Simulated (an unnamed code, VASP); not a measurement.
**Bi2Te3 in VASP and in the unnamed code**

Contents of INCAR:

```
PREC = Accurate ; ENCUT = 500
EDIFF = 1E-6 ; ISMEAR = 0
SIGMA = 0.03 ; LREAL = F
LASPH = T ; NELM = 120
ALGO = Normal ; ISIF = 2
LWAVE = F ; LCHARG = F
GGA = PS ; NBANDS = 85
GGA_COMPAT = F
```

File KPOINTS:

```
Automatic mesh
0
Gamma
  9 9 2
```

Contents of POSCAR:

```
Bi2Te3
1.0
   -4.3808388124      0.0000000000      0.0000000000
   -2.1904194062     -3.7939177014      0.0000000000
    0.0000000000      0.0000000000     32.3232969145
Bi Te
6 9
Direct
    0.6666666667      0.6666666667      0.5314557461
    1.0000000000      0.0000000000      0.2187473715
    0.3333333333      0.3333333333      0.8441641206
    0.6666666667      0.6666666667      0.7194090229
    1.0000000000      0.0000000000      0.4067006484
    0.3333333333      0.3333333333      0.0939922738
    0.6666666667      0.6666666667      0.1563698227
    0.0000000000      1.0000000000      0.7817865718
    0.3333333333      0.3333333333      0.4690781972
    0.6666666667      0.6666666667      0.3533820574
    1.0000000000      0.0000000000      0.0406736829
    0.3333333333      0.3333333333      0.6660904320
    0.6666666667      0.6666666667      0.8974827116
    1.0000000000      0.0000000000      0.5847743371
    0.3333333333      0.3333333333      0.2720659625
```

Input for the unnamed code:

```yaml
crystal:
  lattice:
    - [-4.3808388124, 0.0, 0.0]
    - [-2.1904194062, -3.7939177014, 0.0]
    - [0.0, 0.0, 32.3232969145]
  atoms:
    - { symbol: Bi, position: [0.6666666667, 0.6666666667, 0.5314557461] }
    - { symbol: Bi, position: [1.0, 0.0, 0.2187473715] }
    - { symbol: Bi, position: [0.3333333333, 0.3333333333, 0.8441641206] }
    - { symbol: Bi, position: [0.6666666667, 0.6666666667, 0.7194090229] }
    - { symbol: Bi, position: [1.0, 0.0, 0.4067006484] }
    - { symbol: Bi, position: [0.3333333333, 0.3333333333, 0.0939922738] }
    - { symbol: Te, position: [0.6666666667, 0.6666666667, 0.1563698227] }
    - { symbol: Te, position: [0.0, 1.0, 0.7817865718] }
    - { symbol: Te, position: [0.3333333333, 0.3333333333, 0.4690781972] }
    - { symbol: Te, position: [0.6666666667, 0.6666666667, 0.3533820574] }
    - { symbol: Te, position: [1.0, 0.0, 0.0406736829] }
    - { symbol: Te, position: [0.3333333333, 0.3333333333, 0.666090432] }
    - { symbol: Te, position: [0.6666666667, 0.6666666667, 0.8974827116] }
    - { symbol: Te, position: [1.0, 0.0, 0.5847743371] }
    - { symbol: Te, position: [0.3333333333, 0.3333333333, 0.2720659625] }
basis:
  ecutwfc: 420
kpoints:
  mp_grid: { grid: [9, 9, 2] }
hamiltonian:
  xc: pbesol
scf:
  occupations: { method: gaussian, width: 0.03 }
output:
  forces: true
  stress: true
  eigenvalues: true
```

Alike in both runs: task single point; functional PBEsol; k mesh 9 × 9 × 2; occupations gaussian, width 0.03 eV; no spin polarisation.

|  | VASP | unnamed code |
| --- | --- | --- |
| version | VASP 6.6.1 | unnamed code |
| potentials or method | VASP PAW PBE potentials, release 64 (Bi_d, Te) | scalar-relativistic, plane waves, PAW |
| plane-wave cutoff (eV) | 500 | 420 |
| valence electrons in the cell | 144 | 234 |

|  | VASP | unnamed code | unnamed code less VASP |
| --- | --- | --- | --- |
| gap on the k mesh at the Fermi level (eV) | 0.38 | 0.39 | +0.012 |
| least direct gap on the mesh (eV) | 0.38 | 0.39 | +0.012 |
| pressure (GPa) | -0.2 | -0.2 | -0.03 |
| rms of the force components (eV/Å) | 0.036 | 0.039 | +0.0031 |

VASP's potentials were made for PBE, not for PBEsol. Atom by atom the forces differ by 0.007 eV/Å (rms over components). The functional is the same, so the differences come from potentials, cutoffs and numerics. VASP's potentials hold 144 valence electrons a cell and the unnamed code's 234, so a difference there can come from the potentials and not from the codes.

Spin-orbit coupling is off throughout.

How long it took:

|  | VASP | unnamed code |
| --- | --- | --- |
| wall time | not given | 61 s |
| run on | 1 core | 2 threads |
| processor | virtual AMD Turin | Arm Neoverse V2 |
| launch command | `mpirun -np 1 vasp_std > vasp.out` | `dft run input.yaml --threads 2 --pin off --max-ram 5120MiB --backend cpu --events-out ev --progress --plain --runs-dir out` |

Each time is that of a single run on a shared host, so it is rough. A run may also have computed things that aren't shown. The unnamed code was a development build. These times show the scale of the cost.
